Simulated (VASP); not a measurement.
# SnTe in VASP: a series of runs

SnTe is run at these levels: PBE, r2SCAN; tasks: single point.

All numbers are computed with VASP 6.6.1; they aren't measurements. Logs are shortened: lines on timing, memory, paths and dates and some standing lists are left out, and cuts for length are marked.

## (1) The cell of the first run

The cell holds a slab with vacuum, 2 atoms: a = 4.155 Å, b = 4.155 Å, c = 27.159 Å, α = 90.00°, β = 90.00°, γ = 120.00°.

## (2) Single point, PBE

The input, INCAR:

```
SYSTEM = SnTe
PREC = Accurate ; ENCUT = 400
EDIFF = 1E-6 ; ISMEAR = -1
SIGMA = 0.02 ; LREAL = .False.
LASPH = .True. ; NELM = 120
ALGO = Normal ; ISIF = 2
LWAVE = .False. ; LCHARG = .True.
LDIPOL = .True. ; IDIPOL = 3
DIPOL = 0.5 0.5 0.302 ; GGA = PE
LELF = .True. ; LVHAR = .True.
LVACPOTAV = .True. ; NBANDS = 17
GGA_COMPAT = .False. ; NELMDL = -8
```

The input, KPOINTS:

```
regular mesh
0
Gamma
  12 12 1
  0 0 0
```

The input, POSCAR:

```
SnTe
1.0
    4.1550730442      0.0000000000      0.0000000000
   -2.0775365221      3.5983988108      0.0000000000
    0.0000000000      0.0000000000     27.1593486940
Sn Te
1 1
Direct
    0.3333333333      0.6666666667      0.2712399787
    0.6666666667      0.3333333333      0.3326036622
```

Potentials or basis: VASP PAW PBE potentials, release 64 (Sn_d, Te).

Command:

```console
$ cat potpaw_PBE.64/Sn_d/POTCAR potpaw_PBE.64/Te/POTCAR > POTCAR
$ mpirun -np 1 vasp_std > vasp.out
```

OUTCAR:

```text
SYSTEM = SnTe
   PREC = Accurate
   ENCUT = 400
   EDIFF = 1E-6
   ISMEAR = -1
   LREAL = .False.
   LASPH = .True.
   NELM = 120
   ISIF = 2
   GGA = PE
   NELMDL = -8

 ion  position               nearest neighbor table
   1  0.333  0.667  0.271-   2 2.92   2 2.92   2 2.92
   2  0.667  0.333  0.333-   1 2.92   1 2.92   1 2.92

  LATTYP: Found a hexagonal cell.
 ALAT       =     4.1550730442
 C/A-ratio  =     6.5364311060

  Lattice vectors:

 A1 = (   4.1550730442,   0.0000000000,   0.0000000000)
 A2 = (  -2.0775365221,   3.5983988108,   0.0000000000)
 A3 = (   0.0000000000,   0.0000000000,  27.1593486940)

Analysis of symmetry for initial positions (statically):
=====================================================================
 Subroutine PRICEL returns:
 Original cell was already a primitive cell.

 Routine SETGRP: Setting up the symmetry group for a
 hexagonal supercell.

 Subroutine GETGRP returns: Found  6 space group operations
 (whereof  6 operations were pure point group operations)
 out of a pool of 24 trial point group operations.

The static configuration has the point symmetry C_3v.

Analysis of symmetry for dynamics (positions and initial velocities):
=====================================================================
 Subroutine PRICEL returns:
 Original cell was already a primitive cell.

 Routine SETGRP: Setting up the symmetry group for a
 hexagonal supercell.

 Subroutine GETGRP returns: Found  6 space group operations
 (whereof  6 operations were pure point group operations)
 out of a pool of 24 trial point group operations.

The dynamic configuration has the point symmetry C_3v.

 Subroutine INISYM returns: Found  6 space group operations
 (whereof  6 operations are pure point group operations),
 and found     1 'primitive' translations

----------------------------------------------------------------------------------------

                                     Primitive cell

  volume of cell :     406.0760

  direct lattice vectors                    reciprocal lattice vectors
     4.155073044  0.000000000  0.000000000     0.240669656  0.138950691  0.000000000
    -2.077536522  3.598398811  0.000000000     0.000000000  0.277901381  0.000000000
     0.000000000  0.000000000 27.159348694     0.000000000  0.000000000  0.036819734

  length of vectors
     4.155073044  4.155073044 27.159348694     0.277901381  0.277901381  0.036819734

  position of ions in fractional coordinates (direct lattice)
     0.333333333  0.666666667  0.271239979
     0.666666667  0.333333333  0.332603662

  ion indices of the primitive-cell ions
   primitive index   ion index
                 1           1
                 2           2

----------------------------------------------------------------------------------------

 KPOINTS: regular mesh

Automatic generation of k-mesh.
 Grid dimensions read from file:
 generate k-points for:   12   12    1

 Generating k-lattice:

  Cartesian coordinates                     Fractional coordinates (reciprocal lattice)
     0.020055805  0.011579224  0.000000000     0.083333333  0.000000000  0.000000000
     0.000000000  0.023158448  0.000000000     0.000000000  0.083333333  0.000000000
     0.000000000  0.000000000  0.036819734     0.000000000  0.000000000  1.000000000

  Length of vectors
     0.023158448  0.023158448  0.036819734

  Shift w.r.t. Gamma in fractional coordinates (k-lattice)
     0.000000000  0.000000000  0.000000000

 Subroutine IBZKPT returns following result:
 ===========================================

 Found     19 irreducible k-points:

 Following reciprocal coordinates:
            Coordinates               Weight
  0.000000  0.000000  0.000000      1.000000
  0.083333  0.000000  0.000000      6.000000
  0.166667  0.000000  0.000000      6.000000
  0.250000  0.000000  0.000000      6.000000
  0.333333 -0.000000  0.000000      6.000000
  0.416667  0.000000  0.000000      6.000000
[... 11 lines left out ...]
  0.333333  0.250000  0.000000     12.000000
  0.333333  0.333333  0.000000      2.000000
   k-points           NKPTS =     19   k-points in BZ     NKDIM =     19   number of bands    NBANDS=     17
   number of dos      NEDOS =    301   number of ions     NIONS =      2
   total plane-waves  NPLWV = 141120
   dimension x,y,z NGX =    28 NGY =   28 NGZ =  180
   dimension x,y,z NGXF=    56 NGYF=   56 NGZF=  360
   ions per type =               1   1
   NGX,Y,Z   is equivalent  to a cutoff of  11.20, 11.20, 11.02 a.u.
   NGXF,Y,Z  is equivalent  to a cutoff of  22.41, 22.41, 22.04 a.u.
 SYSTEM =  SnTe
   PREC   = accura    normal or accurate (medium, high low for compatibility)
   ISTART =      0    job   : 0-new  1-cont  2-samecut
   ICHARG =      2    charge: 1-file 2-atom 10-const
   ISPIN  =      1    spin polarized calculation?
   LNONCOLLINEAR =      F non collinear calculations
   LSORBIT =      F    spin-orbit coupling
   LASPH  =      T    aspherical Exc in radial PAW
   ENCUT  =  400.0 eV  29.40 Ry    5.42 a.u.   6.78  6.78 44.29*2*pi/ulx,y,z
   NELM   =    120;   NELMIN=  2; NELMDL= -8     # of ELM steps
   EDIFF  = 0.1E-05   stopping-criterion for ELM
   LREAL  =      F    real-space projection
   EDIFFG = 0.1E-04   stopping-criterion for IOM
   NSW    =      0    number of steps for IOM
   IBRION =     -1    ionic relax: 0-MD 1-quasi-New 2-CG
   NFREE  =      0    steps in history (QN), initial steepest desc. (CG)
   ISIF   =      2    stress and relaxation
   ISYM   =      2    0-nonsym 1-usesym 2-fastsym
   POTIM  = 0.5000    time-step for ionic-motion
   TEBEG  =    0.0;   TEEND  =   0.0 temperature during run
   PSTRESS=    0.0 pullay stress
   NELECT =      20.0000    total number of electrons
   NUPDOWN=      -1.0000    fix difference up-down
   EMIN   =  10.00;   EMAX   =-10.00  energy-range for DOS
   EFERMI =   0.00;   METHOD = LEGACY
   ISMEAR =    -1;   SIGMA  =   0.02  broadening in eV -4-tet -1-fermi 0-gaus
   EFERMI_NEDOS =   21; number of points for ismear=-14 and -15
   IALGO  =     38    algorithm
   IMIX   =      4    mixing-type and parameters
     AMIX     =   0.40;   BMIX     =  1.00
     AMIX_MAG =   1.60;   BMIX_MAG =  1.00
  volume/ion in A,a.u.               =     203.04      1370.17
  Fermi-wavevector in a.u.,A,eV,Ry     =   0.600089  1.134004  4.899552  0.360107
  Thomas-Fermi vector in A             =   1.651816
   LORBIT       =      0    0 simple, 1 ext, 2 COOP (PROOUT), +10 PAW based schemes
   GGA     = PE    functional components
   LHFCALC =     F    Hartree Fock is set to
   AEXX    =    0.0000 exact exchange contribution
   IVDW    =     0    specifies the selected vdW correction
   LEPSILON=     F    determine dielectric tensor
   LRPA    =     F    only Hartree local field effects (RPA)
 non-spin polarized calculation
  energy-cutoff  :      400.00
  volume of cell :      406.08
 maximum number of plane-waves:      7412
 NGX is ok and might be reduce to    28
   NGX = 13   NGY = 13   NGZ = 89

 dipolmoment           0.000000      0.000000     -0.000002 electrons x Angstroem

 number of electron      20.0000003 magnetization

 dipolmoment           0.000000      0.000000      0.039841 electrons x Angstroem

 Free energy of the ion-electron system (eV)
  ---------------------------------------------------
  ext. energy  EPLUGINS =         0.00000000
  ---------------------------------------------------
  free energy    TOTEN  =        -7.30946812 eV

  energy without entropy =       -7.30946812  energy(sigma->0) =       -7.30946812

 E-fermi :  -3.1569     XC(G=0):  -1.9950

 val. band max:       -3.6186784287   @ k =   0.0000   0.0000   0.0000
 cond. band min:      -1.6859287444   @ k =   0.3333  -0.0000   0.0000
 fundamental gap:      1.9327496843
 Fermi energy:        -3.1569003302

 k-point     1 :       0.0000    0.0000    0.0000
  band No.  band energies     occupation
      1     -24.2091      2.00000
      2     -24.2091      2.00000
      3     -24.1515      2.00000
      4     -24.1515      2.00000
      5     -24.1361      2.00000
      6     -14.8214      2.00000
[... 9 lines left out ...]
     16       1.7738      0.00000
     17       2.2113      0.00000

 k-point     2 :       0.0833    0.0000    0.0000
  band No.  band energies     occupation
      1     -24.2096      2.00000
      2     -24.2079      2.00000
      3     -24.1524      2.00000
      4     -24.1517      2.00000
      5     -24.1353      2.00000
      6     -14.7626      2.00000
[... 9 lines left out ...]
     16       1.8558      0.00000
     17       2.2935      0.00000

 k-point     3 :       0.1667    0.0000    0.0000
  band No.  band energies     occupation
      1     -24.2108      2.00000
      2     -24.2044      2.00000
      3     -24.1547      2.00000
      4     -24.1521      2.00000
      5     -24.1333      2.00000
      6     -14.5916      2.00000
[... 9 lines left out ...]
     16       2.0917      0.00000
     17       2.5291      0.00000

 k-point     4 :       0.2500    0.0000    0.0000
  band No.  band energies     occupation
      1     -24.2126      2.00000
      2     -24.1997      2.00000
      3     -24.1578      2.00000
      4     -24.1526      2.00000
      5     -24.1305      2.00000
      6     -14.3282      2.00000
[... 9 lines left out ...]
     16       2.4682      0.00000
     17       2.8908      0.00000
[... 243 lines left out ...]
      1     -24.2113      2.00000
      2     -24.1958      2.00000
      3     -24.1611      2.00000
      4     -24.1558      2.00000
      5     -24.1252      2.00000
      6     -13.6446      2.00000
[... 9 lines left out ...]
     16       3.6034      0.00000
     17       3.8126      0.00000

 k-point    18 :       0.3333    0.2500    0.0000
  band No.  band energies     occupation
      1     -24.2103      2.00000
      2     -24.1958      2.00000
      3     -24.1610      2.00000
      4     -24.1569      2.00000
      5     -24.1244      2.00000
      6     -13.4820      2.00000
[... 9 lines left out ...]
     16       3.8949      0.00000
     17       4.3978      0.00000

 k-point    19 :       0.3333    0.3333    0.0000
  band No.  band energies     occupation
      1     -24.2088      2.00000
      2     -24.1970      2.00000
      3     -24.1600      2.00000
      4     -24.1582      2.00000
      5     -24.1242      2.00000
      6     -13.4215      2.00000
[... 9 lines left out ...]
     16       4.3710      0.00000
     17       4.4469      0.00000

------------------------ aborting loop because EDIFF is reached ----------------------------------------

  FORCE on cell =-STRESS in cart. coord.  units (eV):
  Direction    XX          YY          ZZ          XY          YZ          ZX
  --------------------------------------------------------------------------------------
  -------------------------------------------------------------------------------------
  Total        0.3637184      0.3637184      0.4105086      0.0000000      0.0000000      0.0000000
  in kB        1.4350551      1.4350551      1.6196663      0.0000000      0.0000000      0.0000000
  external PRESSURE =       1.4965921 kB  Pullay stress =       0.0000000 kB

 VOLUME and BASIS-vectors are now :
 -----------------------------------------------------------------------------
  energy-cutoff  :      400.00
  volume of cell :      406.08
      direct lattice vectors                 reciprocal lattice vectors
     4.155073044  0.000000000  0.000000000     0.240669656  0.138950691  0.000000000
    -2.077536522  3.598398811  0.000000000     0.000000000  0.277901381  0.000000000
     0.000000000  0.000000000 27.159348694     0.000000000  0.000000000  0.036819734

 POSITION                                       TOTAL-FORCE (eV/Angst)
 -----------------------------------------------------------------------------------
     -0.00000      2.39893      7.36670        -0.000000      0.000000     -0.257174
      2.07754      1.19947      9.03330         0.000000     -0.000000      0.257174
 -----------------------------------------------------------------------------------
    total drift:                               -0.000001      0.000000      0.000253

  FREE ENERGIE OF THE ION-ELECTRON SYSTEM (eV)
  ---------------------------------------------------
  free  energy   TOTEN  =        -7.3094681206 eV

  energy  without entropy=       -7.3094681206  energy(sigma->0) =       -7.30946812

 vacuum level on the upper side and lower side of the slab         1.953         1.471
```

It took 2.9 min on 1 thread of Intel Xeon 8481C, shared host; peak memory 0.39 GiB.

Results:

```yaml
Free_energy: -7.3095 eV
Largest_force: 0.257 eV/Å
Band_gap_on_the_k_mesh: 1.93 eV (least direct gap 2.16 eV)
```

Forces in eV/Å, atoms in the order of the input:
```
Sn   0.000  0.000 -0.257
Te   0.000  0.000  0.257
```

Levels at points of the mesh, in eV from the valence-band top:
```
           k point  band 6  band 7  band 8  band 9  band 10  band 11  band 12  band 13  band 14  band 15
(0.00, 0.00, 0.00)  -11.20   -5.45   -0.22    0.00     0.00     2.16     3.78     3.78     4.75     5.13
(0.50, 0.00, 0.00)  -10.00   -6.23   -2.42   -1.23    -0.90     2.15     3.15     4.22     5.66     7.31
```

Caveat: spin-orbit coupling is left out, which moves the levels of the heavy elements.

[end of part 1 of 2]
